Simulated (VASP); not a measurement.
Write the native input for VASP 6.6.1 that does the following.

* Task: single point
* Functional: PBE
* Potentials or basis: VASP PAW PBE potentials, release 64 (Si, Sb, Se)
* Cutoff: 500 eV
* k mesh: 3 × 3 × 3
* Occupations: gaussian, width 0.2 eV
* Spin: no spin polarisation
* Dipole correction: no
* Further INCAR settings: ALGO = Normal; EDIFF = 1e-06; NBANDS = 42

The structure of SiSbSe lies in POSCAR:

```
SiSbSe
1.0
    6.8532937410      0.0000000000      0.4215524722
    0.0000000000      6.6917859318      0.0000000000
   -2.3239295314      0.0000000000      6.2951237111
Si Sb Se
4 4 4
Direct
    0.2393108100      0.4931007469      0.7476481566
    0.7606891900      0.5068992531      0.2523518434
    0.7606891900     -0.0068992531      0.7523518434
    0.2393108100      0.0068992531      0.2476481566
    0.6443002844      0.6161199911      0.8391930922
    0.3556997156      0.3838800089      0.1608069078
    0.3556997156      0.1161199911      0.6608069078
    0.6443002844      0.8838800089      0.3391930922
    0.8575900994      0.3799488041      0.6584661848
    0.1424099006      0.8799488041      0.8415338152
    0.1424099006      0.6200511959      0.3415338152
    0.8575900994      0.1200511959      0.1584661848
```

These files were run (other wordings do the same):

INCAR

```
SYSTEM = SiSbSe
ALGO = Normal ; EDIFF = 1E-6
ENCUT = 500 ; GGA = PE
GGA_COMPAT = .FALSE. ; ISIF = 2
ISMEAR = 0 ; LASPH = .TRUE.
LCHARG = .FALSE. ; LREAL = .FALSE.
LWAVE = .FALSE. ; NBANDS = 42
NELM = 120 ; PREC = Accurate
SIGMA = 0.2
```

KPOINTS

```
k-points
0
G
  3 3 3
  0 0 0
```

Potentials or basis: VASP PAW PBE potentials, release 64 (Si, Sb, Se).

The run is started by

```sh
$ cat potpaw_PBE.64/Si/POTCAR potpaw_PBE.64/Sb/POTCAR potpaw_PBE.64/Se/POTCAR > POTCAR
$ mpirun -np 1 vasp_std > vasp.out
```

It gave:

```json
{
 "Pressure": "-0.1 GPa",
 "Largest force": "0.083 eV/Å",
 "Band gap on the k mesh": "zero (bands 30 and 31 overlap by 1.02 eV)"
}
```

Caveat: spin-orbit coupling is left out, which moves the levels of the heavy elements.

Wall time 99 s on 1 thread of Intel Xeon 8481C, with other jobs on the host, peak memory 0.4 GiB.
